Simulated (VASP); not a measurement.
# Cu8H in VASP: relaxation of the atoms with PBE+D3(BJ)

Aim: the relaxation of the atoms of Cu8H with PBE+D3(BJ).

Program: VASP 6.6.1. These are calculated values, not measurements. Logs are shortened: lines on timing, memory, paths and dates and some standing lists are left out, and cuts for length are marked.

**1. The cell of the first run**

The cell holds a slab with vacuum, 18 atoms: a = 5.039 Å, b = 5.039 Å, c = 23.432 Å, α = 90.00°, β = 90.00°, γ = 90.00°.

**2. Relaxation of the atoms, PBE+D3(BJ)**

Input file INCAR:

```
  PREC = Accurate
  ENCUT = 520
  EDIFF = 1E-7
  ISMEAR = 0
  SIGMA = 0.1
  LREAL = Auto
  LASPH = True
  NELM = 100
  ALGO = Normal
  ISIF = 2
  LWAVE = False
  LCHARG = False
  LDIPOL = True
  IDIPOL = 3
  DIPOL = 0.5 0.5 0.481
  GGA = PE
  IVDW = 12
  IBRION = 2
  NSW = 100
  EDIFFG = -0.04
  LUSENCCL = False
```

Input file KPOINTS:

```
Automatic mesh
0
Gamma
  4 4 1
```

Input file POSCAR:

```
Cu8H
1.0
    5.0393684365      0.0000000000      0.0000000000
    0.0000000000      5.0393684365      0.0000000000
    0.0000000000      0.0000000000     23.4320573916
Cu H
16 2
Selective dynamics
Direct
    0.2500000000      0.2500000000      0.3414126154  F F F
    0.2500000000      0.7500000000      0.3414126154  F F F
    0.7500000000      0.2500000000      0.3414126154  F F F
    0.7500000000      0.7500000000      0.3414126154  F F F
    0.5000000000      0.5000000000      0.4174488665  F F F
    0.5000000000      0.0000000000      0.4174488665  F F F
    0.0000000000      0.5000000000      0.4174488665  F F F
    0.0000000000      0.0000000000      0.4174488665  F F F
    0.7500000000      0.7500000000      0.4950933004  T T T
    0.7500000000      0.2500000000      0.4950933004  T T T
    0.2500000000      0.7500000000      0.4950933004  T T T
    0.2500000000      0.2500000000      0.4950933004  T T T
    0.0000000000      0.0000000000      0.5705238290  T T T
    0.0000000000      0.5000000000      0.5705238290  T T T
    0.5000000000      0.0000000000      0.5705238290  T T T
    0.5000000000      0.5000000000      0.5705238290  T T T
    0.0201997570      0.1035607921      0.6851957913  T T T
    0.0000000000      0.2500000000      0.6814829291  T T T
```

Potentials or basis: VASP PAW PBE potentials, release 64 (Cu, H).

Launch:

```console
> cat potpaw_PBE.64/Cu/POTCAR potpaw_PBE.64/H/POTCAR > POTCAR
> mpirun -np 1 vasp_std > vasp.out
```

OUTCAR:

```text
PREC = Accurate
   ENCUT = 520
   EDIFF = 1E-7
   ISMEAR = 0
   LREAL = Auto
   LASPH = True
   NELM = 100
   ISIF = 2
   GGA = PE
   IVDW = 12
   IBRION = 2
   NSW = 100
   EDIFFG = -0.04
 IVDW          = 12

 ion  position               nearest neighbor table
   1  0.250  0.250  0.341-   2 2.52   3 2.52   2 2.52   3 2.52   7 2.52   8 2.52   5 2.52   6 2.52

   2  0.250  0.750  0.341-   1 2.52   4 2.52   1 2.52   4 2.52   7 2.52   8 2.52   5 2.52   6 2.52

   3  0.750  0.250  0.341-   1 2.52   4 2.52   4 2.52   1 2.52   7 2.52   8 2.52   5 2.52   6 2.52
[... 23 lines left out ...]
  15  0.500  0.000  0.571-   9 2.51  10 2.51  11 2.51  12 2.51  13 2.52  16 2.52  16 2.52  13 2.52

  16  0.500  0.500  0.571-   9 2.51  10 2.51  11 2.51  12 2.51  14 2.52  15 2.52  15 2.52  14 2.52

  17  0.020  0.104  0.685-  18 0.75
  18  0.000  0.250  0.681-  17 0.75

  LATTYP: Found a simple tetragonal cell.
 ALAT       =     5.0393684365
 C/A-ratio  =     4.6498004039

  Lattice vectors:

 A1 = (   5.0393684365,   0.0000000000,   0.0000000000)
 A2 = (   0.0000000000,   5.0393684365,   0.0000000000)
 A3 = (   0.0000000000,   0.0000000000,  23.4320573916)

Analysis of symmetry for initial positions (statically):
=====================================================================
 Subroutine PRICEL returns:
 Original cell was already a primitive cell.

 Routine SETGRP: Setting up the symmetry group for a
 simple tetragonal supercell.

 Subroutine GETGRP returns: Found  1 space group operations
 (whereof  1 operations were pure point group operations)
 out of a pool of 16 trial point group operations.

The static configuration has the point symmetry C_1 .

Analysis of symmetry for dynamics (positions and initial velocities):
=====================================================================
 Subroutine PRICEL returns:
 Original cell was already a primitive cell.

 Routine SETGRP: Setting up the symmetry group for a
 simple tetragonal supercell.

 Subroutine GETGRP returns: Found  1 space group operations
 (whereof  1 operations were pure point group operations)
 out of a pool of 16 trial point group operations.

The dynamic configuration has the point symmetry C_1 .

Analysis of constrained symmetry for selective dynamics:
=====================================================================
 Subroutine PRICEL returns:
 Original cell was already a primitive cell.

 Routine SETGRP: Setting up the symmetry group for a
 simple tetragonal supercell.

 Subroutine GETGRP returns: Found  1 space group operations
 (whereof  1 operations were pure point group operations)
 out of a pool of 16 trial point group operations.

The constrained configuration has the point symmetry C_1 .

 Subroutine INISYM returns: Found  1 space group operations
 (whereof  1 operations are pure point group operations),
 and found     1 'primitive' translations

----------------------------------------------------------------------------------------

                                     Primitive cell

  volume of cell :     595.0626

  direct lattice vectors                    reciprocal lattice vectors
     5.039368437  0.000000000  0.000000000     0.198437565  0.000000000  0.000000000
     0.000000000  5.039368437  0.000000000     0.000000000  0.198437565  0.000000000
     0.000000000  0.000000000 23.432057392     0.000000000  0.000000000  0.042676577

  length of vectors
     5.039368437  5.039368437 23.432057392     0.198437565  0.198437565  0.042676577

  position of ions in fractional coordinates (direct lattice)
     0.250000000  0.250000000  0.341412615
     0.250000000  0.750000000  0.341412615
     0.750000000  0.250000000  0.341412615
     0.750000000  0.750000000  0.341412615
     0.500000000  0.500000000  0.417448867
     0.500000000  0.000000000  0.417448867
[... 10 lines left out ...]
     0.020199757  0.103560792  0.685195791
     0.000000000  0.250000000  0.681482929

  ion indices of the primitive-cell ions
   primitive index   ion index
                 1           1
                 2           2
                 3           3
                 4           4
                 5           5
                 6           6
[... 10 lines left out ...]
                17          17
                18          18

----------------------------------------------------------------------------------------

 KPOINTS: Automatic mesh

Automatic generation of k-mesh.
 Grid dimensions read from file:
 generate k-points for:    4    4    1

 Generating k-lattice:

  Cartesian coordinates                     Fractional coordinates (reciprocal lattice)
     0.049609391  0.000000000  0.000000000     0.250000000  0.000000000  0.000000000
     0.000000000  0.049609391  0.000000000     0.000000000  0.250000000  0.000000000
     0.000000000  0.000000000  0.042676577     0.000000000  0.000000000  1.000000000

  Length of vectors
     0.049609391  0.049609391  0.042676577

  Shift w.r.t. Gamma in fractional coordinates (k-lattice)
     0.000000000  0.000000000  0.000000000

 Subroutine IBZKPT returns following result:
 ===========================================

 Found     10 irreducible k-points:

 Following reciprocal coordinates:
            Coordinates               Weight
  0.000000  0.000000  0.000000      1.000000
  0.250000  0.000000  0.000000      2.000000
  0.000000  0.250000  0.000000      2.000000
  0.500000  0.000000  0.000000      1.000000
  0.000000  0.500000  0.000000      1.000000
  0.250000  0.250000  0.000000      2.000000
 -0.250000  0.250000  0.000000      2.000000
  0.500000  0.250000  0.000000      2.000000
 -0.250000  0.500000  0.000000      2.000000
  0.500000  0.500000  0.000000      1.000000
   k-points           NKPTS =     10   k-points in BZ     NKDIM =     10   number of bands    NBANDS=    106
   number of dos      NEDOS =    301   number of ions     NIONS =     18
   total plane-waves  NPLWV = 288000
   dimension x,y,z NGX =    40 NGY =   40 NGZ =  180
   dimension x,y,z NGXF=    80 NGYF=   80 NGZF=  360
   ions per type =              16   2
   NGX,Y,Z   is equivalent  to a cutoff of  13.20, 13.20, 12.77 a.u.
   NGXF,Y,Z  is equivalent  to a cutoff of  26.39, 26.39, 25.54 a.u.
 SYSTEM =  unknown system
   PREC   = accura    normal or accurate (medium, high low for compatibility)
   ISTART =      0    job   : 0-new  1-cont  2-samecut
   ICHARG =      2    charge: 1-file 2-atom 10-const
   ISPIN  =      1    spin polarized calculation?
   LNONCOLLINEAR =      F non collinear calculations
   LSORBIT =      F    spin-orbit coupling
   LASPH  =      T    aspherical Exc in radial PAW
   ENCUT  =  520.0 eV  38.22 Ry    6.18 a.u.   9.37  9.37 43.57*2*pi/ulx,y,z
   NELM   =    100;   NELMIN=  2; NELMDL= -5     # of ELM steps
   EDIFF  = 0.1E-06   stopping-criterion for ELM
   LREAL  =      T    real-space projection
   EDIFFG = -.4E-01   stopping-criterion for IOM
   NSW    =    100    number of steps for IOM
   IBRION =      2    ionic relax: 0-MD 1-quasi-New 2-CG
   NFREE  =      1    steps in history (QN), initial steepest desc. (CG)
   ISIF   =      2    stress and relaxation
   ISYM   =      2    0-nonsym 1-usesym 2-fastsym
   POTIM  = 0.5000    time-step for ionic-motion
   TEBEG  =    0.0;   TEEND  =   0.0 temperature during run
   PSTRESS=    0.0 pullay stress
   NELECT =     178.0000    total number of electrons
   NUPDOWN=      -1.0000    fix difference up-down
   EMIN   =  10.00;   EMAX   =-10.00  energy-range for DOS
   EFERMI =   0.00;   METHOD = LEGACY
   ISMEAR =     0;   SIGMA  =   0.10  broadening in eV -4-tet -1-fermi 0-gaus
   EFERMI_NEDOS =   21; number of points for ismear=-14 and -15
   IALGO  =     38    algorithm
   IMIX   =      4    mixing-type and parameters
     AMIX     =   0.40;   BMIX     =  1.00
     AMIX_MAG =   1.60;   BMIX_MAG =  1.00
  volume/ion in A,a.u.               =      33.06       223.09
  Fermi-wavevector in a.u.,A,eV,Ry     =   1.094865  2.068995 16.309706  1.198730
  Thomas-Fermi vector in A             =   2.231178
   LORBIT       =      0    0 simple, 1 ext, 2 COOP (PROOUT), +10 PAW based schemes
   GGA     = PE    functional components
   LHFCALC =     F    Hartree Fock is set to
   AEXX    =    0.0000 exact exchange contribution
   IVDW    =    12    specifies the selected vdW correction
   LEPSILON=     F    determine dielectric tensor
   LRPA    =     F    only Hartree local field effects (RPA)
 conjugate gradient relaxation of ions
 non-spin polarized calculation
 Gauss-broadening in eV      SIGMA  =   0.10
  energy-cutoff  :      520.00
  volume of cell :      595.06
 maximum number of plane-waves:     16075
 NGX is ok and might be reduce to    40

 dipolmoment           0.000000      0.000000      0.000077 electrons x Angstroem

--------------------------------------- Ionic step        1  -------------------------------------------

 number of electron     178.0000002 magnetization

 Free energy of the ion-electron system (eV)
  ---------------------------------------------------
  ext. energy  EPLUGINS =         0.00000000
  ---------------------------------------------------
  free energy    TOTEN  =       -61.46033289 eV

  energy without entropy =      -61.42075868  energy(sigma->0) =      -61.44054578

------------------------ aborting loop because EDIFF is reached ----------------------------------------

 Edisp (eV)   -6.80037

 E8    (eV) :    -3.0266
[... 159 lines left out ...]
--------------------------------------- Ionic step        4  -------------------------------------------

 number of electron     178.0000003 magnetization

 dipolmoment           0.000000      0.000000     -0.034253 electrons x Angstroem

 Free energy of the ion-electron system (eV)
  ---------------------------------------------------
  ext. energy  EPLUGINS =         0.00000000
  ---------------------------------------------------
  free energy    TOTEN  =       -61.46107638 eV

  energy without entropy =      -61.42156053  energy(sigma->0) =      -61.44131845

 E-fermi :  -0.4536     XC(G=0):  -4.9924

 val. band max:       -0.4801139537   @ k =   0.0000   0.0000   0.0000
 cond. band min:      -0.3911820441   @ k =   0.2500   0.0000   0.0000
 fundamental gap:      0.0889319096
 Fermi energy:        -0.4535808152

 k-point     1 :       0.0000    0.0000    0.0000
  band No.  band energies     occupation
      1      -9.4498      2.00000
      2      -7.8058      2.00000
      3      -6.9273      2.00000
      4      -5.7367      2.00000
      5      -5.5355      2.00000
      6      -5.5353      2.00000
[... 1029 lines left out ...]
    100       4.5414      0.00000
    101       4.8846      0.00000
 [bands above 101 left out]

------------------------ aborting loop because EDIFF is reached ----------------------------------------

 vacuum level on the upper side and lower side of the slab       (xc-potential included)        -0.212         0.041

 Edisp (eV)   -6.80039

 E8    (eV) :    -3.0266

  FORCE on cell =-STRESS in cart. coord.  units (eV):
  Direction    XX          YY          ZZ          XY          YZ          ZX
  --------------------------------------------------------------------------------------
  -------------------------------------------------------------------------------------
  Total      -4.75804    -4.87084    -0.19210     0.00447    -0.08278    -0.00447
  in kB     -12.81080   -13.11450    -0.51722     0.01205    -0.22289    -0.01204
  external pressure =       -8.81 kB  Pullay stress =        0.00 kB
[... 33 lines left out ...]
  FREE ENERGIE OF THE ION-ELECTRON SYSTEM (eV)
  ---------------------------------------------------
  free  energy   TOTEN  =       -68.2614701780 eV

  energy  without entropy=      -68.2219543303  energy(sigma->0) =      -68.24171225

 reached required accuracy - stopping structural energy minimisation

 vacuum level on the upper side and lower side of the slab         3.677         3.936
```

Wall time 9.2 min (1 × NVIDIA H100 80GB with 1 thread of AMD EPYC 7R13 (Zen 3), shared host); peak memory 1.8 GiB.

Results:

```
Free energy                : -68.2615 eV
Energy gained by relaxing  : 0.0 meV/atom
Ionic steps                : 4
Band gap on the k mesh     : zero (bands 89 and 90 overlap by 0.94 eV)
Dispersion energy per atom : -0.378 eV
```

Step by step:
```tsv
step	energy change (eV)	largest force on free atoms (eV/Å)	pressure (GPa)
1	0.0000	0.1775	-0.87
2	0.0010	0.3318	-0.90
3	-0.0005	0.0411	-0.88
4	-0.0008	0.0394	-0.88
```

Final structure:
```
CELL_PARAMETERS angstrom
5.03937 0.00000 0.00000
0.00000 5.03937 0.00000
0.00000 0.00000 23.43206
ATOMIC_POSITIONS crystal
Cu 0.25000 0.25000 0.34141
Cu 0.25000 0.75000 0.34141
Cu 0.75000 0.25000 0.34141
Cu 0.75000 0.75000 0.34141
Cu 0.50000 0.50000 0.41745
Cu 0.50000 0.00000 0.41745
Cu 0.00000 0.50000 0.41745
Cu 0.00000 0.00000 0.41745
Cu 0.75005 0.75008 0.49510
Cu 0.75006 0.24995 0.49512
Cu 0.24995 0.75008 0.49511
Cu 0.24994 0.24995 0.49511
Cu 0.99998 0.99982 0.57061
Cu 0.99998 0.50049 0.57046
Cu 0.50002 0.99974 0.57049
Cu 0.50003 0.50025 0.57051
H 0.02030 0.10290 0.68532
H 0.99988 0.25031 0.68149
```

Levels at points of the mesh, in eV from the Fermi level:
| k point | band 87 | band 88 | band 89 | band 90 | band 91 | band 92 |
| --- | --- | --- | --- | --- | --- | --- |
| (0.00, 0.00, 0.00) | -0.34 | -0.34 | -0.34 | -0.06 | -0.04 | -0.03 |
| (0.50, 0.00, 0.00) | -1.03 | 0.79 | 0.79 | 0.79 | 0.79 | 1.20 |
| (0.00, 0.50, 0.00) | -1.03 | 0.79 | 0.79 | 0.79 | 0.79 | 1.13 |
| (0.50, 0.50, 0.00) | -1.18 | -1.18 | -1.15 | 0.27 | 0.31 | 0.32 |

The gap in the log of VASP goes by the Fermi energy; the results here count the filled bands.